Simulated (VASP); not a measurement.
# Al4B3Sb (P4mm) in VASP: a series of runs

Al4B3Sb is run at these levels: PBE; tasks: single point, relaxation of cell and atoms.

Program: VASP 6.6.1. These are calculated values, not measurements. Logs are shortened: lines on timing, memory, paths and dates and some standing lists are left out, and cuts for length are marked.

## (1) The cell of the first run

The structure is tetragonal, space group P4mm (No. 99). The conventional cell has a = 5.576 Å, b = 5.576 Å, c = 4.463 Å, α = 90.00°, β = 90.00°, γ = 90.00°. Within 2.9 Å of Al (site symmetry m) lie 3 B at 2.15 to 2.18 Å and 4 Al at 2.69 to 2.89 Å and 1 Sb at 2.88 Å. B (site symmetry 4mm) has 4 Al at 2.18 Å within 2.9 Å. B (site symmetry 2mm) has 4 Al at 2.15 Å within 2.8 Å. Sb (site symmetry 4mm) has 8 Al at 2.88 to 3.17 Å and 4 B at 3.20 Å within 3.8 Å.

The cell was generated, and may not be a known phase.

## (2) Single point, PBE

Input file INCAR:

```
ALGO = Normal
EDIFF = 1E-6
ENCUT = 500
GGA = PE
GGA_COMPAT = False
ISIF = 2
ISMEAR = 0
LASPH = True
LCHARG = False
LREAL = False
LWAVE = False
NBANDS = 23
NELM = 120
PREC = Accurate
SIGMA = 0.2
```

Input file KPOINTS:

```
k-points
0
Gamma
  3 3 4
```

Input file POSCAR:

```
Al4B3Sb
1.0
    5.5757764611      0.0000000000      0.0000000000
    0.0000000000      5.5757764611      0.0000000000
    0.0000000000      0.0000000000      4.4633927392
Al B Sb
4 3 1
Direct
    0.7410969228      0.7410969228      0.9786176212
    0.2589030772      0.2589030772      0.9786176212
    0.2589030772      0.7410969228      0.9786176212
    0.7410969228      0.2589030772      0.9786176212
    0.5000000000      0.5000000000      0.7397241986
    0.5000000000      0.0000000000      0.1719628774
    0.0000000000      0.5000000000      0.1719628774
    0.0000000000      0.0000000000      0.5221686019
```

Potentials or basis: VASP PAW PBE potentials, release 64 (Al, B, Sb).

Launch:

```sh
$ cat potpaw_PBE.64/Al/POTCAR potpaw_PBE.64/B/POTCAR potpaw_PBE.64/Sb/POTCAR > POTCAR
$ mpirun -np 1 vasp_std > vasp.out
```

OUTCAR:

```text
EDIFF = 1E-6
   ENCUT = 500
   GGA = PE
   ISIF = 2
   ISMEAR = 0
   LASPH = True
   LREAL = False
   NELM = 120
   PREC = Accurate

 ion  position               nearest neighbor table
   1  0.741  0.741  0.979-   6 2.15   7 2.15   5 2.18   4 2.69   3 2.69   8 2.88   3 2.89   4 2.89
                             8 3.17
   2  0.259  0.259  0.979-   6 2.15   7 2.15   5 2.18   4 2.69   3 2.69   8 2.88   3 2.89   4 2.89
                             8 3.17
   3  0.259  0.741  0.979-   6 2.15   7 2.15   5 2.18   2 2.69   1 2.69   8 2.88   2 2.89   1 2.89
                             8 3.17
   4  0.741  0.259  0.979-   6 2.15   7 2.15   5 2.18   2 2.69   1 2.69   8 2.88   2 2.89   1 2.89
                             8 3.17
   5  0.500  0.500  0.740-   1 2.18   2 2.18   3 2.18   4 2.18
   6  0.500  0.000  0.172-   1 2.15   2 2.15   3 2.15   4 2.15
   7  0.000  0.500  0.172-   1 2.15   2 2.15   3 2.15   4 2.15
   8  0.000  0.000  0.522-   1 2.88   2 2.88   3 2.88   4 2.88   1 3.17   2 3.17   3 3.17   4 3.17

  LATTYP: Found a simple tetragonal cell.
 ALAT       =     5.5757764611
 C/A-ratio  =     0.8004970734

  Lattice vectors:

 A1 = (   5.5757764611,   0.0000000000,   0.0000000000)
 A2 = (   0.0000000000,   5.5757764611,   0.0000000000)
 A3 = (   0.0000000000,   0.0000000000,   4.4633927392)

Analysis of symmetry for initial positions (statically):
=====================================================================
 Subroutine PRICEL returns:
 Original cell was already a primitive cell.

 Routine SETGRP: Setting up the symmetry group for a
 simple tetragonal supercell.

 Subroutine GETGRP returns: Found  8 space group operations
 (whereof  8 operations were pure point group operations)
 out of a pool of 16 trial point group operations.

The static configuration has the point symmetry C_4v.

Analysis of symmetry for dynamics (positions and initial velocities):
=====================================================================
 Subroutine PRICEL returns:
 Original cell was already a primitive cell.

 Routine SETGRP: Setting up the symmetry group for a
 simple tetragonal supercell.

 Subroutine GETGRP returns: Found  8 space group operations
 (whereof  8 operations were pure point group operations)
 out of a pool of 16 trial point group operations.

The dynamic configuration has the point symmetry C_4v.

 Subroutine INISYM returns: Found  8 space group operations
 (whereof  8 operations are pure point group operations),
 and found     1 'primitive' translations

----------------------------------------------------------------------------------------

                                     Primitive cell

  volume of cell :     138.7637

  direct lattice vectors                    reciprocal lattice vectors
     5.575776461  0.000000000  0.000000000     0.179347219  0.000000000  0.000000000
     0.000000000  5.575776461  0.000000000     0.000000000  0.179347219  0.000000000
     0.000000000  0.000000000  4.463392739     0.000000000  0.000000000  0.224044815

  length of vectors
     5.575776461  5.575776461  4.463392739     0.179347219  0.179347219  0.224044815

  position of ions in fractional coordinates (direct lattice)
     0.741096923  0.741096923  0.978617621
     0.258903077  0.258903077  0.978617621
     0.258903077  0.741096923  0.978617621
     0.741096923  0.258903077  0.978617621
     0.500000000  0.500000000  0.739724199
     0.500000000  0.000000000  0.171962877
     0.000000000  0.500000000  0.171962877
     0.000000000  0.000000000  0.522168602

  ion indices of the primitive-cell ions
   primitive index   ion index
                 1           1
                 2           2
                 3           3
                 4           4
                 5           5
                 6           6
                 7           7
                 8           8

----------------------------------------------------------------------------------------

 KPOINTS: k-points

Automatic generation of k-mesh.
 Grid dimensions read from file:
 generate k-points for:    3    3    4

 Generating k-lattice:

  Cartesian coordinates                     Fractional coordinates (reciprocal lattice)
     0.059782406  0.000000000  0.000000000     0.333333333  0.000000000  0.000000000
     0.000000000  0.059782406  0.000000000     0.000000000  0.333333333  0.000000000
     0.000000000  0.000000000  0.056011204     0.000000000  0.000000000  0.250000000

  Length of vectors
     0.059782406  0.059782406  0.056011204

  Shift w.r.t. Gamma in fractional coordinates (k-lattice)
     0.000000000  0.000000000  0.000000000

 Subroutine IBZKPT returns following result:
 ===========================================

 Found      9 irreducible k-points:

 Following reciprocal coordinates:
            Coordinates               Weight
  0.000000  0.000000  0.000000      1.000000
  0.333333  0.000000  0.000000      4.000000
  0.333333  0.333333  0.000000      4.000000
  0.000000  0.000000  0.250000      2.000000
  0.333333  0.000000  0.250000      8.000000
  0.333333  0.333333  0.250000      8.000000
  0.000000  0.000000  0.500000      1.000000
  0.333333  0.000000  0.500000      4.000000
  0.333333  0.333333  0.500000      4.000000
   k-points           NKPTS =      9   k-points in BZ     NKDIM =      9   number of bands    NBANDS=     23
   number of dos      NEDOS =    301   number of ions     NIONS =      8
   total plane-waves  NPLWV =  63504
   dimension x,y,z NGX =    42 NGY =   42 NGZ =   36
   dimension x,y,z NGXF=    84 NGYF=   84 NGZF=   72
   ions per type =               4   3   1
   NGX,Y,Z   is equivalent  to a cutoff of  12.52, 12.52, 13.41 a.u.
   NGXF,Y,Z  is equivalent  to a cutoff of  25.05, 25.05, 26.82 a.u.
 SYSTEM =  unknown system
   PREC   = accura    normal or accurate (medium, high low for compatibility)
   ISTART =      0    job   : 0-new  1-cont  2-samecut
   ICHARG =      2    charge: 1-file 2-atom 10-const
   ISPIN  =      1    spin polarized calculation?
   LNONCOLLINEAR =      F non collinear calculations
   LSORBIT =      F    spin-orbit coupling
   LASPH  =      T    aspherical Exc in radial PAW
   ENCUT  =  500.0 eV  36.75 Ry    6.06 a.u.  10.17 10.17  8.14*2*pi/ulx,y,z
   NELM   =    120;   NELMIN=  2; NELMDL= -5     # of ELM steps
   EDIFF  = 0.1E-05   stopping-criterion for ELM
   LREAL  =      F    real-space projection
   EDIFFG = 0.1E-04   stopping-criterion for IOM
   NSW    =      0    number of steps for IOM
   IBRION =     -1    ionic relax: 0-MD 1-quasi-New 2-CG
   NFREE  =      0    steps in history (QN), initial steepest desc. (CG)
   ISIF   =      2    stress and relaxation
   ISYM   =      2    0-nonsym 1-usesym 2-fastsym
   POTIM  = 0.5000    time-step for ionic-motion
   TEBEG  =    0.0;   TEEND  =   0.0 temperature during run
   PSTRESS=    0.0 pullay stress
   NELECT =      26.0000    total number of electrons
   NUPDOWN=      -1.0000    fix difference up-down
   EMIN   =  10.00;   EMAX   =-10.00  energy-range for DOS
   EFERMI =   0.00;   METHOD = LEGACY
   ISMEAR =     0;   SIGMA  =   0.20  broadening in eV -4-tet -1-fermi 0-gaus
   EFERMI_NEDOS =   21; number of points for ismear=-14 and -15
   IALGO  =     38    algorithm
   IMIX   =      4    mixing-type and parameters
     AMIX     =   0.40;   BMIX     =  1.00
     AMIX_MAG =   1.60;   BMIX_MAG =  1.00
  volume/ion in A,a.u.               =      17.35       117.05
  Fermi-wavevector in a.u.,A,eV,Ry     =   0.936787  1.770270 11.940053  0.877569
  Thomas-Fermi vector in A             =   2.063831
   LORBIT       =      0    0 simple, 1 ext, 2 COOP (PROOUT), +10 PAW based schemes
   GGA     = PE    functional components
   LHFCALC =     F    Hartree Fock is set to
   AEXX    =    0.0000 exact exchange contribution
   IVDW    =     0    specifies the selected vdW correction
   LEPSILON=     F    determine dielectric tensor
   LRPA    =     F    only Hartree local field effects (RPA)
 non-spin polarized calculation
 Gauss-broadening in eV      SIGMA  =   0.20
  energy-cutoff  :      500.00
  volume of cell :      138.76
 maximum number of plane-waves:      3540
 NGX is ok and might be reduce to    42

 number of electron      26.0000000 magnetization

 Free energy of the ion-electron system (eV)
  ---------------------------------------------------
  ext. energy  EPLUGINS =         0.00000000
  ---------------------------------------------------
  free energy    TOTEN  =       -33.45061756 eV

  energy without entropy =      -33.33359662  energy(sigma->0) =      -33.39210709

 E-fermi :   5.2875     XC(G=0):  -9.5590

 val. band max:        5.2769796612   @ k =   0.3333   0.3333   0.5000
 cond. band min:       5.3091904929   @ k =   0.3333   0.0000   0.0000
 fundamental gap:      0.0322108317
 Fermi energy:         5.2874719013

 k-point     1 :       0.0000    0.0000    0.0000
  band No.  band energies     occupation
      1      -6.1383      2.00000
      2      -3.1124      2.00000
      3      -2.0253      2.00000
      4      -0.7569      2.00000
      5      -0.7569      2.00000
      6      -0.4920      2.00000
[... 15 lines left out ...]
     22       9.1763      0.00000
     23      11.1145      0.00000

 k-point     2 :       0.3333    0.0000    0.0000
  band No.  band energies     occupation
      1      -5.7563      2.00000
      2      -4.0954      2.00000
      3      -2.2153      2.00000
      4      -1.0632      2.00000
      5      -0.2879      2.00000
      6       1.0255      2.00000
[... 15 lines left out ...]
     22      10.2032      0.00000
     23      10.8086      0.00000
[... 154 lines left out ...]
     22      11.2728      0.00000
     23      11.6224      0.00000

 k-point     9 :       0.3333    0.3333    0.5000
  band No.  band energies     occupation
      1      -4.1331      2.00000
      2      -3.9964      2.00000
      3      -2.8518      2.00000
      4      -2.5242      2.00000
      5      -1.0793      2.00000
      6       0.5752      2.00000
[... 15 lines left out ...]
     22      10.8732      0.00000
     23      11.4443      0.00000

------------------------ aborting loop because EDIFF is reached ----------------------------------------

  FORCE on cell =-STRESS in cart. coord.  units (eV):
  Direction    XX          YY          ZZ          XY          YZ          ZX
  --------------------------------------------------------------------------------------
  -------------------------------------------------------------------------------------
  Total        0.4809028      0.4809028      0.0919090      0.0000000      0.0000000      0.0000000
  in kB        5.5525451      5.5525451      1.0611889      0.0000000      0.0000000      0.0000000
  external PRESSURE =       4.0554263 kB  Pullay stress =       0.0000000 kB

 VOLUME and BASIS-vectors are now :
 -----------------------------------------------------------------------------
  energy-cutoff  :      500.00
  volume of cell :      138.76
      direct lattice vectors                 reciprocal lattice vectors
     5.575776461  0.000000000  0.000000000     0.179347219  0.000000000  0.000000000
     0.000000000  5.575776461  0.000000000     0.000000000  0.179347219  0.000000000
     0.000000000  0.000000000  4.463392739     0.000000000  0.000000000  0.224044815

 POSITION                                       TOTAL-FORCE (eV/Angst)
 -----------------------------------------------------------------------------------
      4.13219      4.13219      4.36795        -0.007648     -0.007648      0.005574
      1.44359      1.44359      4.36795         0.007648      0.007648      0.005574
      1.44359      4.13219      4.36795         0.007648     -0.007648      0.005574
      4.13219      1.44359      4.36795        -0.007648      0.007648      0.005574
      2.78789      2.78789      3.30168         0.000000     -0.000000     -0.013492
      2.78789      0.00000      0.76754         0.000000     -0.000000      0.017994
      0.00000      2.78789      0.76754         0.000000      0.000000      0.017994
      0.00000      0.00000      2.33064        -0.000000      0.000000     -0.044794
 -----------------------------------------------------------------------------------
    total drift:                                0.000000     -0.000000     -0.000101

  FREE ENERGIE OF THE ION-ELECTRON SYSTEM (eV)
  ---------------------------------------------------
  free  energy   TOTEN  =       -33.4506175580 eV

  energy  without entropy=      -33.3335966195  energy(sigma->0) =      -33.39210709
```

It took 28 s on 1 thread of Intel Xeon 8481C, shared host; peak memory 0.25 GiB.

Results:

| Property | Result |
| --- | --- |
| Free energy | -33.4506 eV |
| Pressure | 0.4 GPa |
| Largest force | 0.045 eV/Å |
| Band gap on the k mesh | zero (bands 13 and 14 overlap by 0.60 eV) |

Forces on the atoms (eV/Å):
```
Al  -0.008 -0.008  0.006
Al   0.008  0.008  0.006
Al   0.008 -0.008  0.006
Al  -0.008  0.008  0.006
B    0.000  0.000 -0.013
B    0.000  0.000  0.018
B    0.000  0.000  0.018
Sb   0.000  0.000 -0.045
```

Caveat: the k points lie up to 0.38 Å⁻¹ apart, too coarse for converged energies and pressures of a metal; semilocal functionals underestimate gaps, and a narrow one can read as zero; spin-orbit coupling is left out, which moves the levels of the heavy elements.

## (3) Relaxation of cell and atoms, PBE

This run uses another cell than the first one, of 14.26 Å³/atom.

Input file INCAR:

```
PREC = Accurate
ENCUT = 500
EDIFF = 1E-7
ISMEAR = 0
SIGMA = 0.2
LREAL = F
LASPH = T
NELM = 120
ALGO = Normal
ISIF = 3
LWAVE = F
LCHARG = F
GGA = PE
IBRION = 2
NSW = 36
EDIFFG = -0.08
GGA_COMPAT = F
NELMIN = 4
```

Input file KPOINTS:

```
regular mesh
0
Gamma
  3 3 4
```

Input file POSCAR:

```
Al4B3Sb
1.0
    4.9882522800      0.0000000000      0.0000000000
    0.0000000000      4.9882522800      0.0000000000
    0.0000000000      0.0000000000      4.5835911900
Al B Sb
4 3 1
Direct
    0.8160461500      0.8160461500      0.9394418900
    0.1839538500      0.1839538500      0.9394418900
    0.1839538500      0.8160461500      0.9394418900
    0.8160461500      0.1839538500      0.9394418900
    0.5000000000      0.5000000000      0.8989341700
    0.5000000000      0.0000000000      0.1166404100
    0.0000000000      0.5000000000      0.1166404100
    0.0000000000      0.0000000000      0.6303064900
```

Potentials or basis: VASP PAW PBE potentials, release 64 (Al, B, Sb).

Launch:

```sh
$ cat potpaw_PBE.64/Al/POTCAR potpaw_PBE.64/B/POTCAR potpaw_PBE.64/Sb/POTCAR > POTCAR
$ mpirun -np 1 vasp_std > vasp.out
```

It took 4.9 min on 1 thread of Intel Xeon 8481C, shared host; peak memory 0.22 GiB.

Results (log left out):

| Item | Value |
| --- | --- |
| Free energy | -33.4489 eV |
| Relaxed volume | 17.39 Å³/atom |
| Relaxed cell | a = 5.596 Å, b = 5.596 Å, c = 4.441 Å, α = 90.00°, β = 90.00°, γ = 90.00° |
| Space group after relaxing (to 0.1 Å) | P4mm (No. 99) |
| Energy gained by relaxing | 4146.9 meV/atom |
| Ionic steps | 32 |
| Pressure after relaxing | 0.0 GPa |
| Largest force after relaxing | 0.032 eV/Å |
| Band gap on the k mesh | zero (bands 13 and 14 overlap by 0.61 eV) |

Forces in eV/Å, atoms in the order of the input:
```
Al  -0.022 -0.022  0.002
Al   0.022  0.022  0.002
Al   0.022 -0.022  0.002
Al  -0.022  0.022  0.002
B    0.000  0.000  0.032
B    0.000  0.000 -0.012
B    0.000  0.000 -0.012
Sb   0.000  0.000 -0.016
```

Stress tensor (GPa, compression positive):
```
 0.00  0.00  0.00
 0.00  0.00  0.00
 0.00  0.00 -0.10
```

Step by step:
```csv
step,energy change (eV),largest force (eV/Å),pressure (GPa),volume (Å³)
1,0.0000,50.1508,110.43,114.05
2,-0.1917,27.9068,17.42,365.18
3,-13.2072,18.1294,11.40,309.58
4,-19.0487,14.5434,7.66,279.50
5,-29.2542,5.3345,6.46,184.61
6,-30.0538,4.6026,8.63,166.70
7,-30.4117,2.6262,19.29,136.52
8,-30.3733,3.9159,12.26,152.62
9,-30.4859,3.2996,15.18,144.51
10,-31.7153,1.2335,-6.93,178.92
11,-32.1110,1.4163,-1.80,165.60
12,-32.1109,1.4230,-1.57,165.17
13,-32.2809,1.4260,-1.26,161.84
14,-32.6821,1.1812,0.43,152.04
15,-32.2964,1.9614,9.48,133.29
16,-32.7531,0.9350,1.92,147.22
17,-32.7728,0.7522,3.44,143.20
18,-32.8739,0.7424,2.28,143.92
19,-32.9179,0.8201,1.01,144.85
20,-32.9962,0.5847,0.21,146.19
21,-33.0705,0.3755,-1.22,149.11
22,-33.0711,0.3814,-1.34,149.40
23,-33.0929,0.4917,-0.21,147.23
24,-33.0959,0.5528,0.40,146.13
25,-33.1161,0.4167,0.30,145.50
26,-33.1490,0.2303,-0.05,143.62
27,-33.1510,0.2296,-0.16,143.03
28,-33.1637,0.1427,-0.18,142.01
29,-33.1701,0.1542,-0.22,140.53
30,-33.1733,0.1185,0.23,139.25
31,-33.1735,0.1085,0.36,138.92
32,-33.1751,0.0316,-0.03,139.09
```

Final structure:
```cif
data_structure
_symmetry_space_group_name_H-M 'P 1'
_symmetry_Int_Tables_number 1
_cell_length_a 5.5961
_cell_length_b 5.5961
_cell_length_c 4.4414
_cell_angle_alpha 90.000
_cell_angle_beta 90.000
_cell_angle_gamma 90.000
_cell_volume 139.09
loop_
_atom_site_label
_atom_site_type_symbol
_atom_site_fract_x
_atom_site_fract_y
_atom_site_fract_z
_atom_site_occupancy
Al1 Al 0.74094 0.74094 0.97894 1
Al2 Al 0.25906 0.25906 0.97894 1
Al3 Al 0.25906 0.74094 0.97894 1
Al4 Al 0.74094 0.25906 0.97894 1
B1 B 0.50000 0.50000 0.73902 1
B2 B 0.50000 0.00000 0.17193 1
B3 B 0.00000 0.50000 0.17193 1
Sb1 Sb 0.00000 0.00000 0.52164 1
```

Levels at points of the mesh, in eV from the Fermi level:
```tsv
k point	band 11	band 12	band 13	band 14	band 15	band 16
(0.00, 0.00, 0.00)	-0.17	-0.17	0.29	0.37	0.78	1.24
(0.00, 0.00, 0.50)	-2.21	-1.52	-1.37	0.14	0.14	0.48
```

Caveat: the k points lie up to 0.37 Å⁻¹ apart in the final cell, too coarse for converged energies and pressures of a metal; the volume moved by over 15 % at a fixed basis, so the end points are rough; semilocal functionals underestimate gaps, and a narrow one can read as zero; spin-orbit coupling is left out, which moves the levels of the heavy elements.

The gap in the log of VASP goes by the Fermi energy; the results here count the filled bands.